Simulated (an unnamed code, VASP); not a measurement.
## Two plane-wave programs on In3B2H3

```
In B H
1.0
     5.84920    0.00000    0.00000
     0.00000    5.84920    0.00000
     0.00000    0.00000    5.27422
In B H
3 2 3
Cartesian
  2.9246 2.9246 2.6371
  0.0000 2.9246 2.6371
  2.9246 0.0000 2.6371
  0.0000 2.9246 0.0000
  2.9246 0.0000 0.0000
  2.9246 2.9246 0.8815
  2.9246 2.9246 4.3927
  2.9246 2.9246 0.0000
```

Alike in both runs: functional PBE; k mesh 3 × 3 × 2; occupations gaussian, width 0.15 eV; no spin polarisation.

The unnamed code relaxed the structure, and its values are those at the end. VASP's run is a single point on that final structure, the one shown.

```csv
,VASP,unnamed code
version,VASP 6.6.1,unnamed code
potentials or method,"VASP PAW PBE potentials, release 64 (In_d, B, H)","scalar-relativistic, plane waves, PAW"
plane-wave cutoff (eV),500,420
valence electrons in the cell,48,48
```

VASP gave:

* gap on the k mesh at the Fermi level (eV): none
* pressure (GPa): -0.1
* rms of the force components (eV/Å): 0.016

**Question.** Estimate the unnamed code's values.

**Answer.** gap on the k mesh at the Fermi level (eV): none; pressure (GPa): 0.0; rms of the force components (eV/Å): 0.014.

A gap of «none» marks a metal or a gap that the smearing closes.

The k mesh is coarse, so the values compare programs but aren't converged.

How long it took:

|  | unnamed code | VASP |
| --- | --- | --- |
| wall time | 37 s | not given |
| run on | 1 thread | 1 core |
| processor | Intel Xeon at 2.7 GHz | Intel Xeon 8259CL |
| launch command | `dft run input.yaml --threads 1 --pin off --max-ram 2560MiB --backend cpu --events-out ev --progress --plain --runs-dir out` | `mpirun -np 1 vasp_std > vasp.out` |

Each run was timed once on a shared host, so it is rough. The unnamed code's time covers its whole relaxation, of 12 steps. The unnamed code was a development build.
